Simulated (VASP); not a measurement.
Set up this calculation in VASP 6.6.1, as the native input.

| Quantity | Value |
| --- | --- |
| Task | single point |
| Functional | PBE |
| Potentials or basis | VASP PAW PBE potentials, release 64 (Ti_sv, Se) |
| Cutoff | 500 eV |
| k mesh | 5 × 5 × 5 |
| Occupations | gaussian, width 0.05 eV |
| Spin | collinear spin |
| Starting moments | [1.79, -0.05] μB |
| Hubbard terms | Ti d U = 2.0 eV |
| Dipole correction | no |
| Further INCAR settings | ALGO = Normal; EDIFF = 1e-06; NBANDS = 20 |

The structure of TiSe lies in POSCAR:

```
TiSe
1.0
    0.0000000000      3.1030036500      3.1030036500
    3.1030036500      0.0000000000      3.1030036500
    3.1030036500      3.1030036500      0.0000000000
Ti Se
1 1
Direct
    0.0000000000      0.0000000000      0.0000000000
    0.2500000000      0.2500000000      0.2500000000
```

These files were run (other wordings do the same):

INCAR

```
PREC = Accurate ; ENCUT = 500
EDIFF = 1E-6 ; ISMEAR = 0
SIGMA = 0.05 ; LREAL = False
LASPH = True ; NELM = 200
ALGO = Normal ; ISIF = 2
LWAVE = False ; LCHARG = False
ISPIN = 2 ; MAGMOM = 1.79 -0.05
LORBIT = 11 ; LMAXMIX = 4
LDAU = True ; LDAUTYPE = 2
LDAUL = 2 -1 ; LDAUU = 2 0
LDAUJ = 0 0 ; LDAUPRINT = 1
GGA = PE ; NBANDS = 20
GGA_COMPAT = False
```

KPOINTS

```
Automatic mesh
0
Gamma
  5 5 5
```

Potentials or basis: VASP PAW PBE potentials, release 64 (Ti_sv, Se).

Launch:

```console
$ cat potpaw_PBE.64/Ti_sv/POTCAR potpaw_PBE.64/Se/POTCAR > POTCAR
$ mpirun -np 1 vasp_std > vasp.out
```

Results of the run:

The pressure is -2.1 GPa. The band gap on the k mesh is 0.42 eV (least direct gap 0.46 eV). The net moment is 2.00 μB per cell and the site moments are Ti +1.67; Se -0.05 μB. The valence electrons inside the program's atomic spheres are Ti 10.14; Se 3.91.

Caveat: an odd mesh through Γ misses points on the zone boundary, where band edges can lie.

Run time: 34 s on 1 thread of Intel Xeon 8481C, on a shared host, peak memory 0.2 GiB.
